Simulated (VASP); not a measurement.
Ga32HO48 (a cell with a defect), 81 atoms in the cell. The cell holds a defect, 81 atoms: a = 10.798 Å, b = 10.798 Å, c = 10.798 Å, α = 55.86°, β = 55.86°, γ = 55.86°. 

* Program: VASP 6.6.1
* Task: single point
* Functional: PBE
* Potentials or basis: VASP PAW PBE potentials, release 64 (Ga_d, O, H)
* Cutoff: 520 eV
* k mesh: 1 × 1 × 1
* Occupations: fermi-dirac, width 0.01 eV
* Spin: collinear spin
* Fixed moment: 1 μB
* Dipole correction: no
* Further INCAR settings: LREAL = Auto; ALGO = Normal; EDIFF = 1e-07; NBANDS = 402

Potentials or basis: VASP PAW PBE potentials, release 64 (Ga_d, O, H).

The run is started by

```bash
$ cat potpaw_PBE.64/Ga_d/POTCAR potpaw_PBE.64/O/POTCAR potpaw_PBE.64/H/POTCAR > POTCAR
$ mpirun -np 1 vasp_gam > vasp.out
```

Hardware: 1 × NVIDIA H100 80GB with 1 thread of Intel(R) Xeon(R) Platinum 8481C CPU @ 2.70GHz (Sapphire Rapids), with other jobs on the host.

**Question.** How long does it take, and how much memory?

**Answer.** Run time: 7.8 min on 1 × NVIDIA H100 80GB with 1 thread of Intel(R) Xeon(R) Platinum 8481C CPU @ 2.70GHz (Sapphire Rapids) (shared host), peak memory 1.9 GiB. Counts: scf iterations 21, k points 1.
